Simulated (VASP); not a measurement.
Crystal: SrAlO4.

```
CELL_PARAMETERS angstrom
0.00000 3.59418 3.59418
3.59418 0.00000 3.59418
3.59418 3.59418 0.00000
ATOMIC_POSITIONS crystal
Sr 0.50000 0.50000 0.50000
Al 0.25000 0.25000 0.25000
O 0.10198 0.10198 0.10198
O 0.10198 0.10198 0.69407
O 0.10198 0.69407 0.10198
O 0.69407 0.10198 0.10198
```

The cell was generated, and may not be a known phase.

```yaml
Program: VASP 6.6.1
Task: relaxation of cell and atoms
Functional: PBE
Potentials_or_basis: VASP PAW PBE potentials, release 64 (Sr_sv, Al, O)
Cutoff: 600 eV
k_mesh: 4 × 4 × 4
Occupations: gaussian, width 0.2 eV
Spin: no spin polarisation
```

At the start: pressure 1.1 GPa; volume 15.48 Å³/atom.

How do energy, volume and symmetry change on relaxing?

Over 7 steps the energy falls by 239.9 meV/atom and the volume is 17.24 Å³/atom (+11.4 %); space group F-43m (No. 216, to 0.1 Å) before and after.

The path:
```
step  energy change (eV)  largest force (eV/Å)  pressure (GPa)  volume (Å³)
   1              0.0000                4.4754            1.06        92.86
   2             -0.8826                2.9479           12.49        94.25
   3             -1.2889                0.0211            5.47        93.76
   4             -1.4161                0.4165            0.30       100.74
   5             -1.4188                0.4934           -0.47       102.03
   6             -1.4390                0.0857            0.27       103.63
   7             -1.4393                0.0165            0.17       103.44
```

Final structure:
```yaml
crystal:
  lattice:
    - [0.00000, 3.72578, 3.72578]
    - [3.72578, 0.00000, 3.72578]
    - [3.72578, 3.72578, 0.00000]
  atoms:
    - { symbol: Sr, position: [0.50000, 0.50000, 0.50000] }
    - { symbol: Al, position: [0.25000, 0.25000, 0.25000] }
    - { symbol: O, position: [0.11603, 0.11603, 0.11603] }
    - { symbol: O, position: [0.11603, 0.11603, 0.65190] }
    - { symbol: O, position: [0.11603, 0.65190, 0.11603] }
    - { symbol: O, position: [0.65190, 0.11603, 0.11603] }
```

Caveat: the k points lie up to 0.37 Å⁻¹ apart in the final cell, too coarse for converged energies and pressures of a metal; an odd number of electrons without spin polarisation forces a metal; a magnetic or distorted state may lie lower.

Run time: the PBE cell relaxation behind this (6 atoms in its input) took 6.3 min of wall time on one MPI rank of Intel Xeon 8481C. Command: `mpirun -np 1 vasp_std > vasp.out`. The host was shared with other jobs.
